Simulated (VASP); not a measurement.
# Gd (Fd-3m) in VASP: further runs

The runs below take Gd through electric field gradients, with PBE.

All numbers are computed with VASP 6.6.1; they aren't measurements. Logs are shortened: lines on timing, memory, paths and dates and some standing lists are left out, and cuts for length are marked.

## (1) The cell of the first run

The structure is cubic, space group Fd-3m (No. 227). The conventional cell has a = 6.990 Å, b = 6.990 Å, c = 6.990 Å, α = 90.00°, β = 90.00°, γ = 90.00°. Within 4.0 Å of Gd (site symmetry -43m) lie 4 Gd at 3.03 Å.

## (2) Electric field gradients, PBE, collinear spin, ferromagnetic start

INCAR

```
ALGO     = Normal         # electronic algorithm
EDIFF    = 1E-8           # SCF threshold, eV
ENCUT    = 520            # plane-wave cutoff, eV
GGA      = PE             # functional
ISIF     = 2              # what is computed and relaxed
ISMEAR   = -1             # smearing method
ISPIN    = 2              # spin polarisation
LASPH    = True           # aspherical terms in the spheres
LCHARG   = False          # write CHGCAR
LEFG     = True         
LMAXMIX  = 6              # l up to which the mixer works
LORBIT   = 11             # projections on sites
LREAL    = False          # projectors in reciprocal space
LWAVE    = False          # write WAVECAR
MAGMOM   = 7 7            # initial moments
NBANDS   = 29             # bands
NELM     = 150            # most SCF steps
PREC     = Accurate       # precision mode
SIGMA    = 0.03           # smearing width, eV
```

KPOINTS

```
k-points
0
Gamma
  9 9 9
```

POSCAR

```
Gd
1.0
    0.0000000000      3.4948502666      3.4948502666
    3.4948502666      0.0000000000      3.4948502666
    3.4948502666      3.4948502666      0.0000000000
Gd
2
Direct
    0.0000000000      0.0000000000      0.0000000000
    0.2500000000      0.2500000000      0.2500000000
```

Potentials or basis: VASP PAW PBE potentials, release 64 (Gd).

Command:

```bash
cat potpaw_PBE.64/Gd/POTCAR > POTCAR
mpirun -np 1 vasp_std > vasp.out
```

OUTCAR:

```text
EDIFF = 1E-8
   ENCUT = 520
   GGA = PE
   ISIF = 2
   ISMEAR = -1
   ISPIN = 2
   LASPH = True
   LORBIT = 11
   LREAL = False
   NELM = 150
   PREC = Accurate

 ion  position               nearest neighbor table
   1  0.000  0.000  0.000-   2 3.03   2 3.03   2 3.03   2 3.03
   2  0.250  0.250  0.250-   1 3.03   1 3.03   1 3.03   1 3.03

  LATTYP: Found a face centered cubic cell.
 ALAT       =     6.9897005332

  Lattice vectors:

 A1 = (   0.0000000000,   3.4948502666,   3.4948502666)
 A2 = (   3.4948502666,   0.0000000000,   3.4948502666)
 A3 = (   3.4948502666,   3.4948502666,   0.0000000000)

Analysis of symmetry for initial positions (statically):
=====================================================================
 Subroutine PRICEL returns:
 Original cell was already a primitive cell.

 Routine SETGRP: Setting up the symmetry group for a
 face centered cubic supercell.

 Subroutine GETGRP returns: Found 48 space group operations
 (whereof 24 operations were pure point group operations)
 out of a pool of 48 trial point group operations.

The static configuration has the point symmetry T_d .
 The point group associated with its full space group is O_h .

Analysis of symmetry for dynamics (positions and initial velocities):
=====================================================================
 Subroutine PRICEL returns:
 Original cell was already a primitive cell.

 Routine SETGRP: Setting up the symmetry group for a
 face centered cubic supercell.

 Subroutine GETGRP returns: Found 48 space group operations
 (whereof 24 operations were pure point group operations)
 out of a pool of 48 trial point group operations.

The dynamic configuration has the point symmetry T_d .
 The point group associated with its full space group is O_h .

Analysis of structural, dynamic, and magnetic symmetry:
=====================================================================
 Subroutine PRICEL returns:
 Original cell was already a primitive cell.

 Routine SETGRP: Setting up the symmetry group for a
 face centered cubic supercell.

 Subroutine GETGRP returns: Found 48 space group operations
 (whereof 24 operations were pure point group operations)
 out of a pool of 48 trial point group operations.

The overall configuration has the point symmetry T_d .
 The point group associated with its full space group is O_h .

 Subroutine INISYM returns: Found 48 space group operations
 (whereof 24 operations are pure point group operations),
 and found     1 'primitive' translations

----------------------------------------------------------------------------------------

                                     Primitive cell

  volume of cell :      85.3721

  direct lattice vectors                    reciprocal lattice vectors
     0.000000000  3.494850267  3.494850267    -0.143067646  0.143067646  0.143067646
     3.494850267  0.000000000  3.494850267     0.143067646 -0.143067646  0.143067646
     3.494850267  3.494850267  0.000000000     0.143067646  0.143067646 -0.143067646

  length of vectors
     4.942464645  4.942464645  4.942464645     0.247800431  0.247800431  0.247800431

  position of ions in fractional coordinates (direct lattice)
     0.000000000  0.000000000  0.000000000
     0.250000000  0.250000000  0.250000000

  ion indices of the primitive-cell ions
   primitive index   ion index
                 1           1
                 2           2

----------------------------------------------------------------------------------------

 KPOINTS: k-points

Automatic generation of k-mesh.
 Grid dimensions read from file:
 generate k-points for:    9    9    9

 Generating k-lattice:

[... 61 lines left out ...]
   EDIFF  = 0.1E-07   stopping-criterion for ELM
   LREAL  =      F    real-space projection
   EDIFFG = 0.1E-06   stopping-criterion for IOM
   NSW    =      0    number of steps for IOM
   IBRION =     -1    ionic relax: 0-MD 1-quasi-New 2-CG
   NFREE  =      0    steps in history (QN), initial steepest desc. (CG)
   ISIF   =      2    stress and relaxation
   ISYM   =      2    0-nonsym 1-usesym 2-fastsym
   POTIM  = 0.5000    time-step for ionic-motion
   TEBEG  =    0.0;   TEEND  =   0.0 temperature during run
   PSTRESS=    0.0 pullay stress
   NELECT =      36.0000    total number of electrons
   NUPDOWN=      -1.0000    fix difference up-down
   EMIN   =  10.00;   EMAX   =-10.00  energy-range for DOS
   EFERMI =   0.00;   METHOD = LEGACY
   ISMEAR =    -1;   SIGMA  =   0.03  broadening in eV -4-tet -1-fermi 0-gaus
   EFERMI_NEDOS =   21; number of points for ismear=-14 and -15
   IALGO  =     38    algorithm
   IMIX   =      4    mixing-type and parameters
     AMIX     =   0.40;   BMIX     =  1.00
     AMIX_MAG =   1.60;   BMIX_MAG =  1.00
  volume/ion in A,a.u.               =      42.69       288.06
  Fermi-wavevector in a.u.,A,eV,Ry     =   1.227638  2.319900 20.505283  1.507096
  Thomas-Fermi vector in A             =   2.362594
   LORBIT       =     11    0 simple, 1 ext, 2 COOP (PROOUT), +10 PAW based schemes
   GGA     = PE    functional components
   LHFCALC =     F    Hartree Fock is set to
   AEXX    =    0.0000 exact exchange contribution
   IVDW    =     0    specifies the selected vdW correction
   LEPSILON=     F    determine dielectric tensor
   LRPA    =     F    only Hartree local field effects (RPA)
 spin polarized calculation
  energy-cutoff  :      520.00
  volume of cell :       85.37
 maximum number of plane-waves:      2314
 NGX is ok and might be reduce to    40
   NGX = 19   NGY = 19   NGZ = 19

 number of electron      35.9999993 magnetization      15.3587158

 Free energy of the ion-electron system (eV)
  ---------------------------------------------------
  ext. energy  EPLUGINS =         0.00000000
  ---------------------------------------------------
  free energy    TOTEN  =       -19.97724858 eV

  energy without entropy =      -19.95896318  energy(sigma->0) =      -19.96810588

 E-fermi :   1.4776     XC(G=0):  -8.6848

 val. band max:        1.4774208682   @ k =  -0.3333   0.3333   0.1111
 cond. band min:       1.4889648574   @ k =  -0.4444   0.3333   0.1111
 fundamental gap:      0.0115439892
 Fermi energy:         1.4776086121

 spin component 1

 k-point     1 :       0.0000    0.0000    0.0000
  band No.  band energies     occupation
      1     -44.1303      1.00000
      2     -43.8021      1.00000
      3     -21.8916      1.00000
      4     -21.8916      1.00000
      5     -21.8916      1.00000
      6     -21.0805      1.00000
[... 757 lines left out ...]
     28       1.7585      0.00009
     29       2.7974      0.00000

 [... further k-points ...]

 spin component 2

 k-point     1 :       0.0000    0.0000    0.0000
  band No.  band energies     occupation
      1     -40.9078      1.00000
      2     -40.5228      1.00000
      3     -19.5419      1.00000
      4     -19.5419      1.00000
      5     -19.5419      1.00000
      6     -18.6265      1.00000
[... 757 lines left out ...]
     28       3.2682      0.00000
     29       4.3453      0.00000

 [... further k-points ...]

------------------------ aborting loop because EDIFF is reached ----------------------------------------

  FORCE on cell =-STRESS in cart. coord.  units (eV):
  Direction    XX          YY          ZZ          XY          YZ          ZX
  --------------------------------------------------------------------------------------
  -------------------------------------------------------------------------------------
  Total        0.0192165      0.0192165      0.0192165     -0.0000000     -0.0000000     -0.0000000
  in kB        0.3606362      0.3606362      0.3606362     -0.0000000     -0.0000000     -0.0000000
  external PRESSURE =       0.3606362 kB  Pullay stress =       0.0000000 kB

 VOLUME and BASIS-vectors are now :
 -----------------------------------------------------------------------------
  energy-cutoff  :      520.00
  volume of cell :       85.37
      direct lattice vectors                 reciprocal lattice vectors
     0.000000000  3.494850267  3.494850267    -0.143067646  0.143067646  0.143067646
     3.494850267  0.000000000  3.494850267     0.143067646 -0.143067646  0.143067646
     3.494850267  3.494850267  0.000000000     0.143067646  0.143067646 -0.143067646

 POSITION                                       TOTAL-FORCE (eV/Angst)
 -----------------------------------------------------------------------------------
      0.00000      0.00000      0.00000        -0.000000     -0.000000     -0.000000
      1.74743      1.74743      1.74743         0.000000      0.000000      0.000000
 -----------------------------------------------------------------------------------
    total drift:                               -0.000000      0.000000      0.000000

  FREE ENERGIE OF THE ION-ELECTRON SYSTEM (eV)
  ---------------------------------------------------
  free  energy   TOTEN  =       -19.9772485785 eV

  energy  without entropy=      -19.9589631780  energy(sigma->0) =      -19.96810588

 Electric field gradients (V/A^2)
---------------------------------------------------------------------
 ion       V_xx      V_yy      V_zz      V_xy      V_xz      V_yz
---------------------------------------------------------------------
   1       0.000     0.000    -0.000    -0.001    -0.001    -0.001
   2      -0.000    -0.000    -0.000    -0.001    -0.001    -0.001
---------------------------------------------------------------------

 Electric field gradients after diagonalization (V/A^2)
 (convention: |V_zz| > |V_xx| > |V_yy|)
----------------------------------------------------------------------
 ion       V_xx      V_yy      V_zz     asymmetry (V_yy - V_xx)/ V_zz
----------------------------------------------------------------------
   1       0.001     0.001    -0.002       0.000
   2       0.001     0.001    -0.002       0.000
----------------------------------------------------------------------

           NMR quadrupolar parameters

 Cq : quadrupolar parameter    Cq=e*Q*V_zz/h
 eta: asymmetry parameters     (V_yy - V_xx)/ V_zz
 Q  : nuclear electric quadrupole moment in mb (millibarn)
----------------------------------------------------------------------
 ion       Cq(MHz)       eta       Q (mb)
----------------------------------------------------------------------
   1      -0.000       0.000       1.000
   2      -0.000       0.000       1.000
----------------------------------------------------------------------

 total charge

# of ion       s       p       d       f       tot
--------------------------------------------------
    1        2.077   5.516   0.686   7.069  15.348
    2        2.077   5.516   0.686   7.069  15.348
--------------------------------------------------
tot          4.153  11.031   1.373  14.138  30.696

 magnetization (x)

# of ion       s       p       d       f       tot
--------------------------------------------------
    1        0.029  -0.074   0.328   6.710   6.993
    2        0.029  -0.074   0.328   6.710   6.993
--------------------------------------------------
tot          0.058  -0.149   0.657  13.420  13.986
```

Wall time 11 min (1 thread of Intel Xeon Platinum 8259CL at 2.50GHz (Skylake/Cascade Lake), shared host); peak memory 0.37 GiB.

Results:

```
Free energy                                           : -19.9772 eV
Pressure                                              : 0.0 GPa
Net moment                                            : 15.36 μB per cell
Site moments                                          : Gd +6.99 μB
Valence electrons inside the program's atomic spheres : Gd 15.35
```

Levels at points of the mesh, in eV from the Fermi level:
Spin up:
| k point | band 23 | band 24 | band 25 | band 26 | band 27 | band 28 | band 29 |
| --- | --- | --- | --- | --- | --- | --- | --- |
| (0.00, 0.00, 0.00) | -3.96 | -0.61 | -0.61 | 0.21 | 0.21 | 0.21 | 1.95 |
Spin down:
| k point | band 6 | band 7 | band 8 | band 9 | band 10 | band 11 | band 12 | band 13 | band 14 | band 15 |
| --- | --- | --- | --- | --- | --- | --- | --- | --- | --- | --- |
| (0.00, 0.00, 0.00) | -20.10 | -20.10 | -20.10 | -3.16 | 0.15 | 0.39 | 0.39 | 0.39 | 0.39 | 0.39 |

Caveat: without QUAD_EFG the Cq values of the log hold for a quadrupole moment of 1 mb, not for the nuclei; spin-orbit coupling is left out, which moves the levels of the heavy elements. The state reached can hang on the start; a lower one may exist.

(Part 1 of 2 ends here.)
